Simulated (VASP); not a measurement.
Write the native input for VASP 6.6.1 that does the following.

```yaml
Task: relaxation of cell and atoms
Functional: PBE
Potentials_or_basis: VASP PAW PBE potentials, release 64 (Ti_sv, O)
Cutoff: 600 eV
k_mesh: 10 × 10 × 10
Occupations: fermi-dirac, width 0.05 eV
Spin: no spin polarisation
Dipole_correction: no
Further_INCAR_settings: ALGO = Normal; EDIFF = 1e-06; IBRION = 2; EDIFFG = -0.01; NSW = 60; ISIF = 3
```

The structure of TiO2 lies in POSCAR:

```
TiO2
1.0
   -1.8921000000      1.8921000000      4.7573000000
    1.8921000000     -1.8921000000      4.7573000000
    1.8921000000      1.8921000000     -4.7573000000
Ti O
2 4
Direct
    0.7500000000      0.2500000000      0.5000000000
    0.0000000000      0.0000000000      0.0000000000
    0.7919000000      0.7919000000      0.0000000000
    0.5419000000      0.0419000000      0.5000000000
    0.9581000000      0.4581000000      0.5000000000
    0.2081000000      0.2081000000      0.0000000000
```

These files were run (other wordings do the same):

INCAR

```
PREC     = Accurate       # precision mode
ENCUT    = 600            # plane-wave cutoff, eV
EDIFF    = 1E-6           # SCF threshold, eV
ISMEAR   = -1             # smearing method
SIGMA    = 0.05           # smearing width, eV
LREAL    = False          # projectors in reciprocal space
LASPH    = True           # aspherical terms in the spheres
NELM     = 60             # most SCF steps
ALGO     = Normal         # electronic algorithm
ISIF     = 3              # what is computed and relaxed
LWAVE    = False          # write WAVECAR
LCHARG   = False          # write CHGCAR
GGA      = PE             # functional
IBRION   = 2              # ionic algorithm
NSW      = 60             # ionic steps
EDIFFG   = -0.01          # ionic threshold
```

KPOINTS

```
Automatic mesh
0
Gamma
  10 10 10
```

Potentials or basis: VASP PAW PBE potentials, release 64 (Ti_sv, O).

Run with:

```sh
$ cat potpaw_PBE.64/Ti_sv/POTCAR potpaw_PBE.64/O/POTCAR > POTCAR
$ mpirun -np 1 vasp_std > vasp.out
```

It gave:

```yaml
Relaxed_volume: 11.69 Å³/atom
Relaxed_cell: a = 5.548 Å, b = 5.548 Å, c = 5.548 Å, α = 139.92°, β = 139.92°, γ = 57.97°
Space_group_after_relaxing_to_0.1_Å: I4_1/amd (No. 141)
Energy_gained_by_relaxing: 5.7 meV/atom
Ionic_steps: 10
Pressure_after_relaxing: 0.0 GPa
Largest_force_after_relaxing: 0.007 eV/Å
Band_gap_on_the_k_mesh: 2.11 eV (least direct gap 2.40 eV)
```

It took 31 min on 1 thread of Intel(R) Xeon(R) Platinum 8488C (Sapphire Rapids) (shared host), peak memory 0.51 GiB.
